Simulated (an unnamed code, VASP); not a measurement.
# CaCoC4N4 in VASP and in the unnamed code

File INCAR:

```
PREC = Accurate
ENCUT = 520
EDIFF = 1E-6
ISMEAR = 0
SIGMA = 0.1
LREAL = F
LASPH = T
NELM = 150
ALGO = Normal
ISIF = 2
LWAVE = F
LCHARG = T
ISPIN = 2
MAGMOM = 0 3 0 0 0 0 0 0 0 0
LORBIT = 11
LMAXMIX = 4
GGA = PE
LELF = T
LVHAR = T
NBANDS = 42
```

KPOINTS

```
Automatic mesh
0
Gamma
  4 4 4
```

The input POSCAR:

```
CaCoC4N4
1.0
    6.1008602900      0.0000000000      0.0000000000
    0.0000000000      6.1008602900      0.0000000000
    0.0000000000      0.0000000000      6.1008602900
Ca Co C N
1 1 4 4
Direct
    0.0000000000      0.0000000000      0.0000000000
    0.5000000000      0.5000000000      0.5000000000
    0.1992997100      0.1992997100      0.1992997100
    0.1992997100      0.8007002900      0.8007002900
    0.8007002900      0.1992997100      0.8007002900
    0.8007002900      0.8007002900      0.1992997100
    0.3100217700      0.3100217700      0.3100217700
    0.3100217700      0.6899782300      0.6899782300
    0.6899782300      0.3100217700      0.6899782300
    0.6899782300      0.6899782300      0.3100217700
```

Input for the unnamed code:

```yaml
crystal:
  lattice:
    - [6.10086029, 0.0, 0.0]
    - [0.0, 6.10086029, 0.0]
    - [0.0, 0.0, 6.10086029]
  atoms:
    - { symbol: Ca, position: [0.0, 0.0, 0.0] }
    - { symbol: Co, position: [0.5, 0.5, 0.5], spin: 3.0 }
    - { symbol: C, position: [0.19929971, 0.19929971, 0.19929971] }
    - { symbol: C, position: [0.19929971, 0.80070029, 0.80070029] }
    - { symbol: C, position: [0.80070029, 0.19929971, 0.80070029] }
    - { symbol: C, position: [0.80070029, 0.80070029, 0.19929971] }
    - { symbol: "N", position: [0.31002177, 0.31002177, 0.31002177] }
    - { symbol: "N", position: [0.31002177, 0.68997823, 0.68997823] }
    - { symbol: "N", position: [0.68997823, 0.31002177, 0.68997823] }
    - { symbol: "N", position: [0.68997823, 0.68997823, 0.31002177] }
basis:
  ecutwfc: 420
kpoints:
  mp_grid: { grid: [4, 4, 4] }
hamiltonian:
  xc: pbe
scf:
  occupations: { method: gaussian, width: 0.1 }
  lower_state_search: "off"
output:
  forces: true
  stress: true
  eigenvalues: true
  populations: true
magnetization:
  spin_polarized: true
```

Alike in both runs: task single point; functional PBE; k mesh 4 × 4 × 4; occupations gaussian, width 0.1 eV; collinear spin.

```csv
,VASP,unnamed code
version,VASP 6.6.1,unnamed code
potentials or method,"VASP PAW PBE potentials, release 64 (Ca_sv, Co, C, N)","scalar-relativistic, plane waves, PAW"
plane-wave cutoff (eV),520,420
valence electrons in the cell,55,63
```

```csv
,VASP,unnamed code,unnamed code less VASP
gap on the k mesh at the Fermi level (eV),1.47,1.47,0.000
least direct gap on the mesh (eV),1.47,1.47,0.000
pressure (GPa),7.4,7.0,-0.40
rms of the force components (eV/Å),1.473,1.556,+0.0825
net moment per atom (μB),0.30,0.30,0.000
size of the moment on the site where the two differ most (μB),2.54,2.38,-0.161
```

Site moments also hang on the region over which each program counts them. Atom by atom the forces differ by 0.183 eV/Å (rms over components). The functional is the same, so the differences come from potentials, cutoffs and numerics. VASP's potentials hold 55 valence electrons a cell and the unnamed code's 63, so a difference there can come from the potentials and not from the codes.

Noted on VASP's run: the standard files for N, O and F lose accuracy on very short bonds.

Run times:

|  | VASP | unnamed code |
| --- | --- | --- |
| wall time | not given | 22 s |
| run on | 1 core | 1 thread |
| processor | Intel Xeon 6975P-C (Granite Rapids) | Intel Xeon Platinum 8488C (Sapphire Rapids) |
| launch command | `mpirun -np 1 vasp_std > vasp.out` | `dft run input.yaml --threads 1 --pin off --max-ram 2560MiB --backend cpu --events-out ev --progress --plain --runs-dir out` |

Each run was timed once on a host shared with other jobs, which can slow it. A run may also have computed things that aren't shown. The unnamed code was a development build.
